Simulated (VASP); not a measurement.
# ZnO (P6_3mc) in VASP: a series of runs

ZnO is run at these levels: PBE; tasks: single point.

Program: VASP 6.6.1. These are calculated values, not measurements. Logs are shortened: lines on timing, memory, paths and dates and some standing lists are left out, and cuts for length are marked.

## Step 1: The cell of the first run

Symmetry: P6_3mc, No. 186, hexagonal system. The conventional cell has a = 3.249 Å, b = 3.249 Å, c = 5.152 Å, α = 90.00°, β = 90.00°, γ = 120.00°. Zn (site symmetry 3m) has 4 O at 1.97 to 1.98 Å within 2.6 Å. Within 2.6 Å of O (site symmetry 3m) lie 4 Zn at 1.97 to 1.98 Å.

## Step 2: Single point, PBE (z stretched by -1 %, then relaxed in part)

Contents of INCAR:

```
SYSTEM = ZnO
PREC = Accurate
ENCUT = 600
EDIFF = 1E-6
ISMEAR = -1
SIGMA = 0.02
LREAL = .FALSE.
LASPH = .TRUE.
NELM = 120
ALGO = Normal
ISIF = 2
LWAVE = .FALSE.
LCHARG = .TRUE.
GGA = PE
LELF = .TRUE.
LVHAR = .TRUE.
NBANDS = 26
GGA_COMPAT = .FALSE.
```

Contents of KPOINTS:

```
regular mesh
0
G
  11 11 6
  0 0 0
```

Contents of POSCAR:

```
ZnO
1.0
    3.2494000000      0.0000000000      0.0000000000
   -1.6247000000      2.8140629471      0.0000000000
    0.0000000000      0.0000000000      5.1517620000
Zn O
2 2
Direct
    0.3333333333      0.6666666667     -0.0008834117
    0.6666666667      0.3333333333      0.4991165883
    0.3333333333      0.6666666667      0.3829834117
    0.6666666667      0.3333333333      0.8829834117
```

Potentials or basis: VASP PAW PBE potentials, release 64 (Zn, O).

Started as:

```sh
cat potpaw_PBE.64/Zn/POTCAR potpaw_PBE.64/O/POTCAR > POTCAR
mpirun -np 1 vasp_std > vasp.out
```

OUTCAR:

```text
SYSTEM = ZnO
   PREC = Accurate
   ENCUT = 600
   EDIFF = 1E-6
   ISMEAR = -1
   LREAL = .FALSE.
   LASPH = .TRUE.
   NELM = 120
   ISIF = 2
   GGA = PE

 ion  position               nearest neighbor table
   1  0.333  0.667  0.999-   4 1.97   4 1.97   4 1.97   3 1.98
   2  0.667  0.333  0.499-   3 1.97   3 1.97   3 1.97   4 1.98
   3  0.333  0.667  0.383-   2 1.97   2 1.97   2 1.97   1 1.98
   4  0.667  0.333  0.883-   1 1.97   1 1.97   1 1.97   2 1.98

  LATTYP: Found a hexagonal cell.
 ALAT       =     3.2494000000
 C/A-ratio  =     1.5854502370

  Lattice vectors:

 A1 = (   3.2494000000,   0.0000000000,   0.0000000000)
 A2 = (  -1.6247000000,   2.8140629471,   0.0000000000)
 A3 = (   0.0000000000,   0.0000000000,   5.1517620000)

Analysis of symmetry for initial positions (statically):
=====================================================================
 Subroutine PRICEL returns:
 Original cell was already a primitive cell.

 Routine SETGRP: Setting up the symmetry group for a
 hexagonal supercell.

 Subroutine GETGRP returns: Found 12 space group operations
 (whereof  6 operations were pure point group operations)
 out of a pool of 24 trial point group operations.

The static configuration has the point symmetry C_3v.
 The point group associated with its full space group is C_6v.

Analysis of symmetry for dynamics (positions and initial velocities):
=====================================================================
 Subroutine PRICEL returns:
 Original cell was already a primitive cell.

 Routine SETGRP: Setting up the symmetry group for a
 hexagonal supercell.

 Subroutine GETGRP returns: Found 12 space group operations
 (whereof  6 operations were pure point group operations)
 out of a pool of 24 trial point group operations.

The dynamic configuration has the point symmetry C_3v.
 The point group associated with its full space group is C_6v.

 Subroutine INISYM returns: Found 12 space group operations
 (whereof  6 operations are pure point group operations),
 and found     1 'primitive' translations

----------------------------------------------------------------------------------------

                                     Primitive cell

  volume of cell :      47.1078

  direct lattice vectors                    reciprocal lattice vectors
     3.249400000  0.000000000  0.000000000     0.307749123  0.177679039  0.000000000
    -1.624700000  2.814062947  0.000000000     0.000000000  0.355358078  0.000000000
     0.000000000  0.000000000  5.151762000     0.000000000  0.000000000  0.194108346

  length of vectors
     3.249400000  3.249400000  5.151762000     0.355358078  0.355358078  0.194108346

  position of ions in fractional coordinates (direct lattice)
     0.333333333  0.666666667  0.999116588
     0.666666667  0.333333333  0.499116588
     0.333333333  0.666666667  0.382983412
     0.666666667  0.333333333  0.882983412

  ion indices of the primitive-cell ions
   primitive index   ion index
                 1           1
                 2           2
                 3           3
                 4           4

----------------------------------------------------------------------------------------

 KPOINTS: regular mesh

Automatic generation of k-mesh.
 Grid dimensions read from file:
 generate k-points for:   11   11    6

 Generating k-lattice:

  Cartesian coordinates                     Fractional coordinates (reciprocal lattice)
     0.027977193  0.016152640  0.000000000     0.090909091  0.000000000  0.000000000
     0.000000000  0.032305280  0.000000000     0.000000000  0.090909091  0.000000000
     0.000000000  0.000000000  0.032351391     0.000000000  0.000000000  0.166666667

  Length of vectors
     0.032305280  0.032305280  0.032351391

  Shift w.r.t. Gamma in fractional coordinates (k-lattice)
     0.000000000  0.000000000  0.000000000

 Subroutine IBZKPT returns following result:
 ===========================================

 Found     64 irreducible k-points:

 Following reciprocal coordinates:
            Coordinates               Weight
  0.000000  0.000000  0.000000      1.000000
  0.090909 -0.000000  0.000000      6.000000
  0.181818  0.000000  0.000000      6.000000
  0.272727  0.000000  0.000000      6.000000
  0.363636 -0.000000  0.000000      6.000000
  0.454545 -0.000000  0.000000      6.000000
[... 16 lines left out ...]
  0.090909  0.090909  0.166667     12.000000
  0.181818  0.090909  0.166667     24.000000
 [... further k-points ...]
   k-points           NKPTS =     64   k-points in BZ     NKDIM =     64   number of bands    NBANDS=     26
   number of dos      NEDOS =    301   number of ions     NIONS =      4
   total plane-waves  NPLWV =  32928
   dimension x,y,z NGX =    28 NGY =   28 NGZ =   42
   dimension x,y,z NGXF=    56 NGYF=   56 NGZF=   84
   ions per type =               2   2
   NGX,Y,Z   is equivalent  to a cutoff of  14.33, 14.33, 13.55 a.u.
   NGXF,Y,Z  is equivalent  to a cutoff of  28.65, 28.65, 27.11 a.u.
 SYSTEM =  ZnO
   PREC   = accura    normal or accurate (medium, high low for compatibility)
   ISTART =      0    job   : 0-new  1-cont  2-samecut
   ICHARG =      2    charge: 1-file 2-atom 10-const
   ISPIN  =      1    spin polarized calculation?
   LNONCOLLINEAR =      F non collinear calculations
   LSORBIT =      F    spin-orbit coupling
   LASPH  =      T    aspherical Exc in radial PAW
   ENCUT  =  600.0 eV  44.10 Ry    6.64 a.u.   6.49  6.49 10.29*2*pi/ulx,y,z
   NELM   =    120;   NELMIN=  2; NELMDL= -5     # of ELM steps
   EDIFF  = 0.1E-05   stopping-criterion for ELM
   LREAL  =      F    real-space projection
   EDIFFG = 0.1E-04   stopping-criterion for IOM
   NSW    =      0    number of steps for IOM
   IBRION =     -1    ionic relax: 0-MD 1-quasi-New 2-CG
   NFREE  =      0    steps in history (QN), initial steepest desc. (CG)
   ISIF   =      2    stress and relaxation
   ISYM   =      2    0-nonsym 1-usesym 2-fastsym
   POTIM  = 0.5000    time-step for ionic-motion
   TEBEG  =    0.0;   TEEND  =   0.0 temperature during run
   PSTRESS=    0.0 pullay stress
   NELECT =      36.0000    total number of electrons
   NUPDOWN=      -1.0000    fix difference up-down
   EMIN   =  10.00;   EMAX   =-10.00  energy-range for DOS
   EFERMI =   0.00;   METHOD = LEGACY
   ISMEAR =    -1;   SIGMA  =   0.02  broadening in eV -4-tet -1-fermi 0-gaus
   EFERMI_NEDOS =   21; number of points for ismear=-14 and -15
   IALGO  =     38    algorithm
   IMIX   =      4    mixing-type and parameters
     AMIX     =   0.40;   BMIX     =  1.00
     AMIX_MAG =   1.60;   BMIX_MAG =  1.00
  volume/ion in A,a.u.               =      11.78        79.47
  Fermi-wavevector in a.u.,A,eV,Ry     =   1.496734  2.828418 30.479960  2.240214
  Thomas-Fermi vector in A             =   2.608713
   LORBIT       =      0    0 simple, 1 ext, 2 COOP (PROOUT), +10 PAW based schemes
   GGA     = PE    functional components
   LHFCALC =     F    Hartree Fock is set to
   AEXX    =    0.0000 exact exchange contribution
   IVDW    =     0    specifies the selected vdW correction
   LEPSILON=     F    determine dielectric tensor
   LRPA    =     F    only Hartree local field effects (RPA)
 non-spin polarized calculation
  energy-cutoff  :      600.00
  volume of cell :       47.11
 maximum number of plane-waves:      1600
 NGX is ok and might be reduce to    28

 number of electron      35.9999997 magnetization

 Free energy of the ion-electron system (eV)
  ---------------------------------------------------
  ext. energy  EPLUGINS =         0.00000000
  ---------------------------------------------------
  free energy    TOTEN  =       -17.80375390 eV

  energy without entropy =      -17.80375390  energy(sigma->0) =      -17.80375390

 E-fermi :   1.7048     XC(G=0): -10.9660

 val. band max:        1.2906492487   @ k =   0.0000   0.0000   0.0000
 cond. band min:       2.1078708496   @ k =   0.0000   0.0000   0.0000
 fundamental gap:      0.8172216010
 Fermi energy:         1.7047958372

 k-point     1 :       0.0000    0.0000    0.0000
  band No.  band energies     occupation
      1     -16.8772      2.00000
      2     -16.1172      2.00000
      3      -4.4600      2.00000
      4      -4.4600      2.00000
      5      -4.3585      2.00000
      6      -4.3480      2.00000
[... 18 lines left out ...]
     25      15.4020      0.00000
     26      15.6618      0.00000

 k-point     2 :       0.0909   -0.0000    0.0000
  band No.  band energies     occupation
      1     -16.8313      2.00000
      2     -16.0976      2.00000
      3      -4.5140      2.00000
      4      -4.4316      2.00000
      5      -4.3219      2.00000
      6      -4.3089      2.00000
[... 18 lines left out ...]
     25      15.5256      0.00000
     26      15.7649      0.00000

 k-point     3 :       0.1818    0.0000    0.0000
  band No.  band energies     occupation
      1     -16.7035      2.00000
      2     -16.0473      2.00000
      3      -4.6340      2.00000
      4      -4.3581      2.00000
      5      -4.3350      2.00000
      6      -4.2314      2.00000
[... 18 lines left out ...]
     25      15.3252      0.00000
     26      15.6524      0.00000

 k-point     4 :       0.2727    0.0000    0.0000
  band No.  band energies     occupation
      1     -16.5232      2.00000
      2     -15.9886      2.00000
      3      -4.7402      2.00000
      4      -4.3766      2.00000
      5      -4.2720      2.00000
      6      -4.1127      2.00000
[... 18 lines left out ...]
     25      14.7169      0.00000
     26      15.4915      0.00000

 k-point     5 :       0.3636   -0.0000    0.0000
  band No.  band energies     occupation
      1     -16.3361      2.00000
      2     -15.9502      2.00000
      3      -4.7645      2.00000
      4      -4.4261      2.00000
      5      -4.2082      2.00000
      6      -3.9706      2.00000
[... 18 lines left out ...]
     25      14.7636      0.00000
     26      15.4281      0.00000

 k-point     6 :       0.4545   -0.0000    0.0000
  band No.  band energies     occupation
      1     -16.2031      2.00000
      2     -15.9464      2.00000
      3      -4.7047      2.00000
      4      -4.4903      2.00000
      5      -4.1787      2.00000
      6      -3.8488      2.00000
[... 427 lines left out ...]
 k-point    21 :       0.3636   -0.0000    0.1667
  band No.  band energies     occupation
      1     -16.3087      2.00000
      2     -15.9741      2.00000
      3      -4.8029      2.00000
      4      -4.5335      2.00000
      5      -4.1871      2.00000
      6      -4.0069      2.00000
[... 18 lines left out ...]
     25      14.7795      0.00000
     26      15.3595      0.00000

 k-point    22 :       0.4545   -0.0000    0.1667
  band No.  band energies     occupation
      1     -16.1834      2.00000
      2     -15.9609      2.00000
      3      -4.7553      2.00000
      4      -4.5939      2.00000
      5      -4.1528      2.00000
      6      -3.8902      2.00000
[... 18 lines left out ...]
     25      14.6911      0.00000
     26      15.4621      0.00000

 k-point    23 :       0.0909    0.0909    0.1667
  band No.  band energies     occupation
      1     -16.7002      2.00000
      2     -16.1097      2.00000
      3      -4.6102      2.00000
      4      -4.4822      2.00000
      5      -4.3527      2.00000
      6      -4.3046      2.00000
[... 18 lines left out ...]
     25      14.4364      0.00000
     26      15.5866      0.00000

 k-point    24 :       0.1818    0.0909    0.1667
  band No.  band energies     occupation
      1     -16.5513      2.00000
      2     -16.0472      2.00000
      3      -4.7067      2.00000
      4      -4.4875      2.00000
      5      -4.2919      2.00000
      6      -4.2156      2.00000
[... 18 lines left out ...]
     25      14.3766      0.00000
     26      15.8903      0.00000

 [... further k-points ...]

------------------------ aborting loop because EDIFF is reached ----------------------------------------

  FORCE on cell =-STRESS in cart. coord.  units (eV):
  Direction    XX          YY          ZZ          XY          YZ          ZX
  --------------------------------------------------------------------------------------
  -------------------------------------------------------------------------------------
  Total        2.0115789      2.0115789      2.5119876      0.0000000      0.0000000      0.0000000
  in kB       68.4155594     68.4155594     85.4348971      0.0000000      0.0000000      0.0000000
  external PRESSURE =      74.0886720 kB  Pullay stress =       0.0000000 kB

 VOLUME and BASIS-vectors are now :
 -----------------------------------------------------------------------------
  energy-cutoff  :      600.00
  volume of cell :       47.11
      direct lattice vectors                 reciprocal lattice vectors
     3.249400000  0.000000000  0.000000000     0.307749123  0.177679039  0.000000000
    -1.624700000  2.814062947  0.000000000     0.000000000  0.355358078  0.000000000
     0.000000000  0.000000000  5.151762000     0.000000000  0.000000000  0.194108346

 POSITION                                       TOTAL-FORCE (eV/Angst)
 -----------------------------------------------------------------------------------
     -0.00000      1.87604      5.14721         0.000000      0.000000     -0.006879
      1.62470      0.93802      2.57133        -0.000000     -0.000000     -0.006879
     -0.00000      1.87604      1.97304        -0.000000      0.000000      0.006879
      1.62470      0.93802      4.54892         0.000000     -0.000000      0.006879
 -----------------------------------------------------------------------------------
    total drift:                               -0.000000     -0.000000     -0.000395

  FREE ENERGIE OF THE ION-ELECTRON SYSTEM (eV)
  ---------------------------------------------------
  free  energy   TOTEN  =       -17.8037538995 eV

  energy  without entropy=      -17.8037538995  energy(sigma->0) =      -17.80375390
```

It took 2 min on 1 thread of AMD EPYC 7R43 (Zen 3), shared host; peak memory 0.18 GiB.

What came out:

```
Free energy            : -17.8038 eV
Pressure               : 7.4 GPa
Largest force          : 0.007 eV/Å
Band gap on the k mesh : 0.82 eV
```

Forces on the atoms (eV/Å):
```
Zn   0.000  0.000 -0.007
Zn   0.000  0.000 -0.007
O    0.000  0.000  0.007
O    0.000  0.000  0.007
```

Levels at points of the mesh, in eV from the valence-band top:
```tsv
k point	band 14	band 15	band 16	band 17	band 18	band 19	band 20	band 21	band 22	band 23
(0.00, 0.00, 0.00)	-0.81	-0.81	-0.09	0.00	0.00	0.82	5.20	8.38	12.81	12.81
(0.00, 0.00, 0.50)	-2.21	-0.40	-0.40	-0.40	-0.40	3.50	3.50	10.20	10.20	13.09
```

Caveat: the cell differs from its parent crystal (z stretched by -1 %, then relaxed in part); the cell stands under pressure.

(Continued in part 2 of 2.)
